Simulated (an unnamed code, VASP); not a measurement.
**One calculation of GaN, two programs**

```xyz
8
Lattice="-2.2489 -2.2489 0.0000 2.2489 -2.2489 0.0000 0.0000 0.0000 8.8457" Properties=species:S:1:pos:R:3 pbc="T T T"
Ga    0.0000   -2.2489    1.6867
Ga    0.0000    0.0000    3.9356
Ga    0.0000   -2.2489    6.1846
Ga    0.0000    0.0000    8.4335
N    -1.1245   -1.1245    2.8112
N     1.1245   -1.1245    5.0601
N    -1.1245   -1.1245    7.3090
N     1.1245   -1.1245    0.5622
```

Alike in both runs: task single point; functional r2SCAN; k mesh 8 × 8 × 3; occupations gaussian, width 0.05 eV; no spin polarisation.

|  | VASP | unnamed code |
| --- | --- | --- |
| version | VASP 6.6.1 | unnamed code |
| potentials or method | VASP PAW PBE potentials, release 64 (Ga_d, N) | scalar-relativistic, plane waves, PAW |
| plane-wave cutoff (eV) | 520 | 500 |
| valence electrons in the cell | 72 | 72 |

|  | VASP | unnamed code | unnamed code less VASP |
| --- | --- | --- | --- |
| gap on the k mesh at the Fermi level (eV) | 2.20 | 2.21 | +0.010 |
| least direct gap on the mesh (eV) | 2.20 | 2.21 | +0.010 |
| pressure (GPa) | 4.9 | 3.8 | -1.08 |
| traceless stress, the component that is largest in VASP (GPa) | -1.71 | -1.65 | +0.069 |
| rms of the force components (eV/Å) | 0.555 | 0.549 | -0.0054 |

VASP's potentials were made for PBE, not for r2SCAN. Atom by atom the forces differ by 0.009 eV/Å (rms over components).

Run times:

|  | VASP | unnamed code |
| --- | --- | --- |
| wall time | not given | 35 s |
| run on | 1 core | 2 threads |
| processor | Intel Xeon 6975P-C (Granite Rapids) | Intel Xeon at 2.5 GHz (Skylake/Cascade Lake) |
| launch command | `mpirun -np 1 vasp_std > vasp.out` | `dft run input.yaml --threads 2 --pin off --max-ram 5120MiB --backend cpu --events-out ev --progress --plain --runs-dir out` |

Each time is that of a single run on a host shared with other jobs, which can slow it. A time includes anything else that the run computed. The unnamed code was a development build. These times show the scale of the cost.
